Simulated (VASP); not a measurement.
Input of a VASP 6.6.1 run:

Contents of INCAR:

```
  ALGO = Normal
  EDIFF = 1E-6
  ENCUT = 600
  GGA = PE
  GGA_COMPAT = False
  ISIF = 2
  ISMEAR = 0
  LASPH = True
  LCHARG = True
  LELF = True
  LREAL = False
  LVHAR = True
  LWAVE = False
  NBANDS = 15
  NELM = 120
  PREC = Accurate
  SIGMA = 0.15
```

The input KPOINTS:

```
k-points
0
Gamma
  5 5 3
```

File POSCAR:

```
MgF2
1.0
    3.1071935970      0.0000000029      0.0000000000
   -1.5535968010      2.6909085880      0.0000000000
    0.0000000000      0.0000000000      4.8014093157
Mg F
1 2
Direct
    0.0000000000      0.0000000000      0.0000000000
    0.6666666667      0.3333333333      0.8040555761
    0.3333333333      0.6666666667      0.1959444239
```

Potentials or basis: VASP PAW PBE potentials, release 64 (Mg, F).

Launch:

```bash
$ cat potpaw_PBE.64/Mg/POTCAR potpaw_PBE.64/F/POTCAR > POTCAR
$ mpirun -np 1 vasp_std > vasp.out
```

(1) Predict the pressure.

(2) Predict the band gap on the k mesh.

(3) Estimate the largest force.

Answers

(1) -0.3 GPa.

(2) 6.83 eV, indirect (least direct gap 6.89 eV).

(3) 0.029 eV/Å.

Caveat: the k points lie up to 0.47 Å⁻¹ apart.

The PBE single point behind this (3 atoms in its input) took 14 s (wall time) on one MPI rank of Intel Xeon Platinum 8375C (Ice Lake). The host was shared with other jobs, which can slow a run.
